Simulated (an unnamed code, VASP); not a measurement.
One calculation of GdN, two programs

File POSCAR:

```
GdN
1.0
    0.0000000000      2.4529728532      2.4529728532
    2.4529728532      0.0000000000      2.4529728532
    2.4529728532      2.4529728532      0.0000000000
Gd N
1 1
Direct
    0.0000000000      0.0000000000      0.0000000000
    0.5000000000      0.5000000000      0.5000000000
```

Contents of INCAR.step1:

```
SYSTEM = GdN
PREC = Accurate
ENCUT = 520
ISMEAR = 0
SIGMA = 0.05
LREAL = .FALSE.
LASPH = .TRUE.
NELM = 150
ISPIN = 2
MAGMOM = 7.61 0
LMAXMIX = 6
NBANDS = 22
GGA = PE
ALGO = Normal
EDIFF = 1E-4
LWAVE = .TRUE.
LCHARG = .FALSE.
```

File INCAR.step2:

```
SYSTEM = GdN
PREC = Accurate
ENCUT = 520
EDIFF = 1E-7
ISMEAR = 0
SIGMA = 0.05
LREAL = .FALSE.
LASPH = .TRUE.
NELM = 150
ALGO = Normal
ISIF = 2
LWAVE = .FALSE.
LCHARG = .FALSE.
ISPIN = 2
MAGMOM = 7.61 0
LORBIT = 11
LMAXMIX = 6
METAGGA = R2SCAN
LMIXTAU = .TRUE.
NBANDS = 22
ISTART = 1
```

File KPOINTS:

```
regular mesh
0
G
  12 12 12
  0 0 0
```

Input for the unnamed code:

```yaml
crystal:
  lattice:
    - [0.0, 2.4529728532, 2.4529728532]
    - [2.4529728532, 0.0, 2.4529728532]
    - [2.4529728532, 2.4529728532, 0.0]
  atoms:
    - { symbol: Gd, position: [0.0, 0.0, 0.0], spin: 7.61 }
    - { symbol: "N", position: [0.5, 0.5, 0.5] }
basis:
  ecutwfc: 500
  ecutrho_ratio: 4
kpoints:
  mp_grid: { grid: [12, 12, 12] }
hamiltonian:
  xc: r2scan
scf:
  occupations: { method: gaussian, width: 0.05 }
output:
  forces: true
  stress: true
  eigenvalues: true
  populations: true
magnetization:
  spin_polarized: true
```

Alike in both runs: task single point; functional r2SCAN; k mesh 12 × 12 × 12; occupations gaussian, width 0.05 eV; collinear spin.

|  | VASP | unnamed code |
| --- | --- | --- |
| version | VASP 6.6.1 | unnamed code |
| potentials or method | VASP PAW PBE potentials, release 64 (Gd, N) | scalar-relativistic, plane waves, PAW |
| plane-wave cutoff (eV) | 520 | 500 |
| valence electrons in the cell | 23 | 23 |

|  | VASP | unnamed code | unnamed code less VASP |
| --- | --- | --- | --- |
| gap on the k mesh at the Fermi level (eV) | none | none | - |
| pressure (GPa) | 7.1 | 7.1 | +0.01 |
| net moment per atom (μB) | 3.50 | 3.50 | 0.000 |
| size of the moment on the site where the two differ most (μB) | 6.79 | 6.91 | +0.125 |

VASP's potentials were made for PBE, not for r2SCAN. Site moments also hang on the region over which each program counts them. A gap of «none» marks a metal or a gap that the smearing closes. The unnamed code's warnings: stability check not made.

Spin-orbit coupling is off throughout.

How long it took:

|  | unnamed code | VASP |
| --- | --- | --- |
| wall time | 5.5 s | not given |
| run on | 4 threads | 1 core |
| processor | AMD EPYC 7R43 (Zen 3) | Intel Xeon 6975P-C (Granite Rapids) |
| launch command | `dft run input.yaml --threads 4 --pin off --max-ram 10240MiB --backend cpu --events-out ev --progress --plain --runs-dir out` | `mpirun -np 1 vasp_std > vasp.out` |

Each time is that of a single run on a shared host, so it is rough. A time includes anything else that the run computed. The unnamed code was a development build. These times show the scale of the cost.
